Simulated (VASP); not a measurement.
Crystal: Ac.

```
CELL_PARAMETERS angstrom
0.00000 2.65550 2.65550
2.65550 0.00000 2.65550
2.65550 2.65550 0.00000
ATOMIC_POSITIONS crystal
Ac 0.00000 0.00000 0.00000
```

Base run:

```yaml
Program: VASP 6.6.1
Functional: PBE
Potentials_or_basis: VASP PAW PBE potentials, release 64 (Ac)
Cutoff: 520 eV
k_mesh: 11 × 11 × 11
Occupations: fermi-dirac, width 0.05 eV
Spin: non-collinear spin, zero start, spin-orbit coupling
Starting_moments: "[[0.0, 0.0, 0.0]] μB"
```

Its results: pressure 6.1 GPa.

Task: The run is repeated on the same cell with these changes: spin from non-collinear spin, zero start, spin-orbit coupling to no spin polarisation; further incar settings from ALGO = Fast; EDIFF = 1e-07; NBANDS = 22 to ALGO = Normal; EDIFF = 1e-06; NBANDS = 12. What comes out?

Result: Pressure 6.5 GPa.

Caveats: the cell stands under pressure.

Wall-clock times: PBE single point, 14 s; PBE single point with spin-orbit coupling, 2.5 min. They ran on one MPI rank of Intel Xeon Platinum 8488C (Sapphire Rapids). This isn't a like-for-like benchmark. The hosts were shared, so the times are rough.
